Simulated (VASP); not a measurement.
Wanted: the native input for a VASP 6.6.1 run.

| Quantity | Value |
| --- | --- |
| Task | single point |
| Functional | PBE |
| Dispersion | D4 |
| Potentials or basis | VASP PAW PBE potentials, release 64 (Au) |
| Cutoff | 500 eV |
| k mesh | 8 × 8 × 8 |
| Occupations | gaussian, width 0.1 eV |
| Spin | no spin polarisation |
| Dipole correction | no |
| Further INCAR settings | ALGO = Normal; EDIFF = 1e-06; NBANDS = 12 |

The structure of Au lies in POSCAR:

```
Au
1.0
    0.0000000000      2.0400000000      2.0400000000
    2.0400000000      0.0000000000      2.0400000000
    2.0400000000      2.0400000000      0.0000000000
Au
1
Direct
    0.0000000000      0.0000000000      0.0000000000
```

The input as run:

INCAR

```
SYSTEM = Au
ALGO = Normal ; EDIFF = 1E-6
ENCUT = 500 ; GGA = PE
GGA_COMPAT = .False. ; ISIF = 2
ISMEAR = 0 ; IVDW = 13
LASPH = .True. ; LCHARG = .False.
LREAL = .False. ; LWAVE = .False.
NBANDS = 12 ; NELM = 120
PREC = Accurate ; SIGMA = 0.1
```

KPOINTS

```
k-points
0
Gamma
  8 8 8
  0 0 0
```

Potentials or basis: VASP PAW PBE potentials, release 64 (Au).

The run is started by

```bash
$ cat potpaw_PBE.64/Au/POTCAR > POTCAR
$ mpirun -np 1 vasp_std > vasp.out
```

It gave:

```
Pressure                   : 4.1 GPa
Band gap on the k mesh     : zero (an odd number of electrons rules out a gap without spin polarisation)
Dispersion energy per atom : -0.681 eV
```

Caveat: the cell stands under pressure; spin-orbit coupling is left out, which moves the levels of the heavy elements.

It took 6.1 s on 1 thread of Intel Xeon 8481C (shared host), peak memory 0.14 GiB.
